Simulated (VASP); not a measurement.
# SiW12 in VASP: a series of runs

Runs on SiW12. Level: PBE. Tasks: single point.

Everything below comes from runs of VASP 6.6.1. Logs are shortened: lines on timing, memory, paths and dates and some standing lists are left out, and cuts for length are marked.

**1. The cell of the first run**

The cell holds a slab with vacuum, 13 atoms: a = 5.709 Å, b = 5.709 Å, c = 19.445 Å, α = 90.00°, β = 90.00°, γ = 90.00°.

**2. Single point, PBE**

INCAR reads:

```
PREC = Accurate
ENCUT = 520
EDIFF = 1E-7
ISMEAR = 0
SIGMA = 0.1
LREAL = F
LASPH = T
NELM = 60
ALGO = Fast
ISIF = 2
LWAVE = F
LCHARG = F
LDIPOL = T
IDIPOL = 3
DIPOL = 0.5 0.5 0.324
GGA = PE
NBANDS = 98
```

KPOINTS reads:

```
Automatic mesh
0
Gamma
  5 5 1
```

POSCAR reads:

```
SiW12
1.0
    5.7094426449      0.0000000000      0.0000000000
    0.0000000000      5.7094426449      0.0000000000
    0.0000000000      0.0000000000     19.4446428585
W Si
12 1
Direct
    0.2500000000      0.2500000000      0.2057121866
    0.2500000000      0.7500000000      0.2057121866
    0.7500000000      0.2500000000      0.2057121866
    0.7500000000      0.7500000000      0.2057121866
    0.0000000000      0.0000000000      0.3071173000
    0.0000000000      0.5000000000      0.3071173000
    0.5000000000      0.0000000000      0.3071173000
    0.5000000000      0.5000000000      0.3071173000
    0.2500000000      0.2500000000      0.4085774635
    0.2500000000      0.7500000000      0.4085774635
    0.7500000000      0.2500000000      0.4085774635
    0.7500000000      0.7500000000      0.4085774635
    0.2500000000      0.2500000000      0.5294333732
```

Potentials or basis: VASP PAW PBE potentials, release 64 (W_sv, Si).

Command:

```
$ cat potpaw_PBE.64/W_sv/POTCAR potpaw_PBE.64/Si/POTCAR > POTCAR
$ mpirun -np 1 vasp_std > vasp.out
```

OUTCAR:

```text
PREC = Accurate
   ENCUT = 520
   EDIFF = 1E-7
   ISMEAR = 0
   LREAL = F
   LASPH = T
   NELM = 60
   ISIF = 2
   GGA = PE

 ion  position               nearest neighbor table
   1  0.250  0.250  0.206-   5 2.82   6 2.82   7 2.82   8 2.82   2 2.85   3 2.85   2 2.85   3 2.85

   2  0.250  0.750  0.206-   5 2.82   6 2.82   7 2.82   8 2.82   1 2.85   4 2.85   1 2.85   4 2.85

   3  0.750  0.250  0.206-   5 2.82   6 2.82   7 2.82   8 2.82   1 2.85   4 2.85   4 2.85   1 2.85
[... 15 lines left out ...]
  11  0.750  0.250  0.409-   5 2.82   6 2.82   7 2.82   8 2.82   9 2.85  12 2.85  12 2.85   9 2.85

  12  0.750  0.750  0.409-   5 2.82   6 2.82   7 2.82   8 2.82  10 2.85  11 2.85  11 2.85  10 2.85

  13  0.250  0.250  0.529-   9 2.35

  LATTYP: Found a simple tetragonal cell.
 ALAT       =     5.7094426449
 C/A-ratio  =     3.4056989566

  Lattice vectors:

 A1 = (   5.7094426449,   0.0000000000,   0.0000000000)
 A2 = (   0.0000000000,   5.7094426449,   0.0000000000)
 A3 = (   0.0000000000,   0.0000000000,  19.4446428585)

Analysis of symmetry for initial positions (statically):
=====================================================================
 Subroutine PRICEL returns:
 Original cell was already a primitive cell.

 Routine SETGRP: Setting up the symmetry group for a
 simple tetragonal supercell.

 Subroutine GETGRP returns: Found  8 space group operations
 (whereof  2 operations were pure point group operations)
 out of a pool of 16 trial point group operations.

The static configuration has the point symmetry C_1h.
 The point group associated with its full space group is C_4v.

Analysis of symmetry for dynamics (positions and initial velocities):
=====================================================================
 Subroutine PRICEL returns:
 Original cell was already a primitive cell.

 Routine SETGRP: Setting up the symmetry group for a
 simple tetragonal supercell.

 Subroutine GETGRP returns: Found  8 space group operations
 (whereof  2 operations were pure point group operations)
 out of a pool of 16 trial point group operations.

The dynamic configuration has the point symmetry C_1h.
 The point group associated with its full space group is C_4v.

 Subroutine INISYM returns: Found  8 space group operations
 (whereof  2 operations are pure point group operations),
 and found     1 'primitive' translations
[... 115 lines left out ...]
   IALGO  =     68    algorithm
   IMIX   =      4    mixing-type and parameters
     AMIX     =   0.40;   BMIX     =  1.00
     AMIX_MAG =   1.60;   BMIX_MAG =  1.00
  volume/ion in A,a.u.               =      48.76       329.03
  Fermi-wavevector in a.u.,A,eV,Ry     =   1.059876  2.002876 15.283938  1.123338
  Thomas-Fermi vector in A             =   2.195237
   LORBIT       =      0    0 simple, 1 ext, 2 COOP (PROOUT), +10 PAW based schemes
   GGA     = PE    functional components
   LHFCALC =     F    Hartree Fock is set to
   AEXX    =    0.0000 exact exchange contribution
   IVDW    =     0    specifies the selected vdW correction
   LEPSILON=     F    determine dielectric tensor
   LRPA    =     F    only Hartree local field effects (RPA)
 non-spin polarized calculation
 RMM-DIIS sequential band-by-band and
 Gauss-broadening in eV      SIGMA  =   0.10
  energy-cutoff  :      520.00
  volume of cell :      633.85
 maximum number of plane-waves:     17090
   NGX = 21   NGY = 21   NGZ = 73

 dipolmoment           0.000000      0.000000     -0.031595 electrons x Angstroem

 number of electron     172.0000023 magnetization

 dipolmoment           0.000000      0.000000      0.050448 electrons x Angstroem

 Free energy of the ion-electron system (eV)
  ---------------------------------------------------
  ext. energy  EPLUGINS =         0.00000000
  ---------------------------------------------------
  free energy    TOTEN  =      -140.93677336 eV

  energy without entropy =     -140.83003591  energy(sigma->0) =     -140.88340463

 E-fermi :   0.4899     XC(G=0):  -5.7065

 val. band max:        0.4552303937   @ k =   0.2000   0.0000   0.0000
 cond. band min:       0.5085908996   @ k =   0.4000   0.2000   0.0000
 fundamental gap:      0.0533605059
 Fermi energy:         0.4899281539

 k-point     1 :       0.0000    0.0000    0.0000
  band No.  band energies     occupation
      1     -73.3892      2.00000
      2     -73.3749      2.00000
      3     -73.3180      2.00000
      4     -73.2933      2.00000
      5     -73.2778      2.00000
      6     -73.2670      2.00000
[... 595 lines left out ...]
     97       1.7507      0.00000
     98       1.9745      0.00000

------------------------ aborting loop because EDIFF is reached ----------------------------------------

 vacuum level on the upper side and lower side of the slab       (xc-potential included)        -0.029        -0.252

  FORCE on cell =-STRESS in cart. coord.  units (eV):
  Direction    XX          YY          ZZ          XY          YZ          ZX
  --------------------------------------------------------------------------------------
  -------------------------------------------------------------------------------------
  Total      -26.2866150    -26.2866150      2.1071840      0.0000000      0.0000000      0.0000000
  in kB      -66.4443177    -66.4443177      5.3263003      0.0000000      0.0000000      0.0000000
  external PRESSURE =     -42.5207783 kB  Pullay stress =       0.0000000 kB

 VOLUME and BASIS-vectors are now :
 -----------------------------------------------------------------------------
  energy-cutoff  :      520.00
  volume of cell :      633.85
      direct lattice vectors                 reciprocal lattice vectors
     5.709442645  0.000000000  0.000000000     0.175148445  0.000000000  0.000000000
     0.000000000  5.709442645  0.000000000     0.000000000  0.175148445  0.000000000
     0.000000000  0.000000000 19.444642858     0.000000000  0.000000000  0.051428047

 POSITION                                       TOTAL-FORCE (eV/Angst)
 -----------------------------------------------------------------------------------
      1.42736      1.42736      4.00000         0.000000     -0.000000      0.273128
      1.42736      4.28208      4.00000         0.000000     -0.000000     -0.081247
      4.28208      1.42736      4.00000         0.000000     -0.000000     -0.081247
      4.28208      4.28208      4.00000         0.000000     -0.000000     -0.127974
      0.00000      0.00000      5.97179        -0.229646     -0.229646     -0.275616
      0.00000      2.85472      5.97179        -0.229646      0.229646     -0.275616
      2.85472      0.00000      5.97179         0.229646     -0.229646     -0.275616
      2.85472      2.85472      5.97179         0.229646      0.229646     -0.275616
      1.42736      1.42736      7.94464         0.000000     -0.000000      0.157535
      1.42736      4.28208      7.94464         0.000000     -0.000000      0.394815
      4.28208      1.42736      7.94464         0.000000     -0.000000      0.394815
      4.28208      4.28208      7.94464         0.000000     -0.000000      0.168862
      1.42736      1.42736     10.29464         0.000000     -0.000000      0.003775
 -----------------------------------------------------------------------------------
    total drift:                                0.000000      0.000000      0.000374

  FREE ENERGIE OF THE ION-ELECTRON SYSTEM (eV)
  ---------------------------------------------------
  free  energy   TOTEN  =      -140.9367733564 eV

  energy  without entropy=     -140.8300359092  energy(sigma->0) =     -140.88340463

 vacuum level on the upper side and lower side of the slab         5.239         5.008
```

It took 24 min on 1 thread of Oxide Virtual Turin-like, shared host; peak memory 0.71 GiB.

Results:

- Free energy: -140.9368 eV
- Largest force: 0.426 eV/Å
- Band gap on the k mesh: zero (bands 86 and 87 overlap by 0.17 eV)

Forces on the atoms (eV/Å):
```
W    0.000  0.000  0.273
W    0.000  0.000 -0.081
W    0.000  0.000 -0.081
W    0.000  0.000 -0.128
W   -0.230 -0.230 -0.276
W   -0.230  0.230 -0.276
W    0.230 -0.230 -0.276
W    0.230  0.230 -0.276
W    0.000  0.000  0.158
W    0.000  0.000  0.395
W    0.000  0.000  0.395
W    0.000  0.000  0.169
Si   0.000  0.000  0.004
```

Levels at points of the mesh, in eV from the Fermi level:
```
           k point  band 84  band 85  band 86  band 87  band 88  band 89
(0.00, 0.00, 0.00)    -0.26    -0.08    -0.08     0.51     0.60     0.60
```

Caveat: spin-orbit coupling is left out, which moves the levels of the heavy elements.

**3. Single point, PBE**

INCAR reads:

```
PREC     = Accurate       # precision mode
ENCUT    = 520            # plane-wave cutoff, eV
EDIFF    = 1E-7           # SCF threshold, eV
ISMEAR   = 0              # smearing method
SIGMA    = 0.1            # smearing width, eV
LREAL    = False          # projectors in reciprocal space
LASPH    = True           # aspherical terms in the spheres
NELM     = 60             # most SCF steps
ALGO     = Fast           # electronic algorithm
ISIF     = 2              # what is computed and relaxed
LWAVE    = False          # write WAVECAR
LCHARG   = False          # write CHGCAR
LDIPOL   = True         
IDIPOL   = 3            
DIPOL    = 0.5 0.5 0.321
GGA      = PE             # functional
NBANDS   = 98             # bands
```

KPOINTS reads:

```
regular mesh
0
Gamma
  5 5 1
```

Changes to POSCAR since step 2:

```diff
@@ -20,2 +20,2 @@
     0.7500000000      0.7500000000      0.4085774635
-    0.2500000000      0.2500000000      0.5294333732
+    0.5000000000      0.5000000000      0.4868434128
```

Potentials or basis: VASP PAW PBE potentials, release 64 (W_sv, Si).

Command:

```
$ cat potpaw_PBE.64/W_sv/POTCAR potpaw_PBE.64/Si/POTCAR > POTCAR
$ mpirun -np 1 vasp_std > vasp.out
```

OUTCAR:

```text
PREC = Accurate
   ENCUT = 520
   EDIFF = 1E-7
   ISMEAR = 0
   LREAL = False
   LASPH = True
   NELM = 60
   ISIF = 2
   GGA = PE

 ion  position               nearest neighbor table
   1  0.250  0.250  0.206-   5 2.82   6 2.82   7 2.82   8 2.82   2 2.85   3 2.85   2 2.85   3 2.85

   2  0.250  0.750  0.206-   5 2.82   6 2.82   7 2.82   8 2.82   1 2.85   4 2.85   1 2.85   4 2.85

   3  0.750  0.250  0.206-   5 2.82   6 2.82   7 2.82   8 2.82   1 2.85   4 2.85   4 2.85   1 2.85
[... 4 lines left out ...]
                             6 2.85   7 2.85   6 2.85   7 2.85
   6  0.000  0.500  0.307-   1 2.82   2 2.82   3 2.82   4 2.82   9 2.82  10 2.82  11 2.82  12 2.82
                             5 2.85   8 2.85   5 2.85   8 2.85
   7  0.500  0.000  0.307-   1 2.82   2 2.82   3 2.82   4 2.82   9 2.82  10 2.82  11 2.82  12 2.82
                             5 2.85   8 2.85   8 2.85   5 2.85
   8  0.500  0.500  0.307-   1 2.82   2 2.82   3 2.82   4 2.82   9 2.82  10 2.82  11 2.82  12 2.82
                             6 2.85   7 2.85   7 2.85   6 2.85
   9  0.250  0.250  0.409-  13 2.53   6 2.82   7 2.82   8 2.82   5 2.82  11 2.85  10 2.85  10 2.85
                            11 2.85
  10  0.250  0.750  0.409-  13 2.53   6 2.82   7 2.82   8 2.82   5 2.82  12 2.85   9 2.85   9 2.85
                            12 2.85
  11  0.750  0.250  0.409-  13 2.53   6 2.82   7 2.82   8 2.82   5 2.82  12 2.85   9 2.85  12 2.85
                             9 2.85
  12  0.750  0.750  0.409-  13 2.53   6 2.82   7 2.82   8 2.82   5 2.82  11 2.85  10 2.85  11 2.85
                            10 2.85
  13  0.500  0.500  0.487-   9 2.53  10 2.53  11 2.53  12 2.53

  LATTYP: Found a simple tetragonal cell.
 ALAT       =     5.7094426449
 C/A-ratio  =     3.4056989566

  Lattice vectors:

 A1 = (   5.7094426449,   0.0000000000,   0.0000000000)
 A2 = (   0.0000000000,   5.7094426449,   0.0000000000)
 A3 = (   0.0000000000,   0.0000000000,  19.4446428585)

Analysis of symmetry for initial positions (statically):
=====================================================================
 Subroutine PRICEL returns:
 Original cell was already a primitive cell.

[... 171 lines left out ...]
  ext. energy  EPLUGINS =         0.00000000
  ---------------------------------------------------
  free energy    TOTEN  =      -143.08310519 eV

  energy without entropy =     -142.97182547  energy(sigma->0) =     -143.02746533

 E-fermi :   0.4588     XC(G=0):  -5.5485

 val. band max:        0.4556920916   @ k =   0.2000   0.0000   0.0000
 cond. band min:       0.4602637897   @ k =   0.4000   0.0000   0.0000
 fundamental gap:      0.0045716981
 Fermi energy:         0.4587627874

 k-point     1 :       0.0000    0.0000    0.0000
  band No.  band energies     occupation
      1     -73.3683      2.00000
      2     -73.3361      2.00000
      3     -73.3208      2.00000
      4     -73.3208      2.00000
      5     -73.2936      2.00000
      6     -73.2936      2.00000
[... 595 lines left out ...]
     97       1.4489      0.00000
     98       1.8516      0.00000

------------------------ aborting loop because EDIFF is reached ----------------------------------------

 vacuum level on the upper side and lower side of the slab       (xc-potential included)         0.065        -0.155

  FORCE on cell =-STRESS in cart. coord.  units (eV):
  Direction    XX          YY          ZZ          XY          YZ          ZX
  --------------------------------------------------------------------------------------
  -------------------------------------------------------------------------------------
  Total      -21.0888198    -21.0888198      2.5922842      0.0000000     -0.0000000      0.0000000
  in kB      -53.3059219    -53.3059219      6.5524813      0.0000000     -0.0000000      0.0000000
  external PRESSURE =     -33.3531208 kB  Pullay stress =       0.0000000 kB

 VOLUME and BASIS-vectors are now :
 -----------------------------------------------------------------------------
  energy-cutoff  :      520.00
  volume of cell :      633.85
      direct lattice vectors                 reciprocal lattice vectors
     5.709442645  0.000000000  0.000000000     0.175148445  0.000000000  0.000000000
     0.000000000  5.709442645  0.000000000     0.000000000  0.175148445  0.000000000
     0.000000000  0.000000000 19.444642858     0.000000000  0.000000000  0.051428047

 POSITION                                       TOTAL-FORCE (eV/Angst)
 -----------------------------------------------------------------------------------
      1.42736      1.42736      4.00000         0.069477      0.069477     -0.055595
      1.42736      4.28208      4.00000         0.069477     -0.069477     -0.055595
      4.28208      1.42736      4.00000        -0.069477      0.069477     -0.055595
      4.28208      4.28208      4.00000        -0.069477     -0.069477     -0.055595
      0.00000      0.00000      5.97179        -0.000000     -0.000000     -0.253823
      0.00000      2.85472      5.97179        -0.000000     -0.000000     -0.080789
      2.85472      0.00000      5.97179        -0.000000     -0.000000     -0.080789
      2.85472      2.85472      5.97179        -0.000000     -0.000000     -0.519942
      1.42736      1.42736      7.94464        -0.518428     -0.518428      0.286824
      1.42736      4.28208      7.94464        -0.518428      0.518428      0.286824
      4.28208      1.42736      7.94464         0.518428     -0.518428      0.286824
      4.28208      4.28208      7.94464         0.518428      0.518428      0.286824
      2.85472      2.85472      9.46650        -0.000000     -0.000000      0.010426
 -----------------------------------------------------------------------------------
    total drift:                                0.000000      0.000000      0.000806

  FREE ENERGIE OF THE ION-ELECTRON SYSTEM (eV)
  ---------------------------------------------------
  free  energy   TOTEN  =      -143.0831051861 eV

  energy  without entropy=     -142.9718254683  energy(sigma->0) =     -143.02746533

 vacuum level on the upper side and lower side of the slab         5.222         5.024
```

Run time: 24 min. Hardware: 1 thread of Oxide Virtual Turin-like, shared host; peak memory 0.72 GiB.

What came out:

| Item | Value |
| --- | --- |
| Free energy | -143.0831 eV |
| Largest force | 0.787 eV/Å |
| Band gap on the k mesh | zero (bands 86 and 87 overlap by 0.16 eV) |

Forces on the atoms (eV/Å):
```
W    0.069  0.069 -0.056
W    0.069 -0.069 -0.056
W   -0.069  0.069 -0.056
W   -0.069 -0.069 -0.056
W    0.000  0.000 -0.254
W    0.000  0.000 -0.081
W    0.000  0.000 -0.081
W    0.000  0.000 -0.520
W   -0.518 -0.518  0.287
W   -0.518  0.518  0.287
W    0.518 -0.518  0.287
W    0.518  0.518  0.287
Si   0.000  0.000  0.010
```

Caveat: spin-orbit coupling is left out, which moves the levels of the heavy elements.

The gap in the log of VASP goes by the Fermi energy; the results here count the filled bands.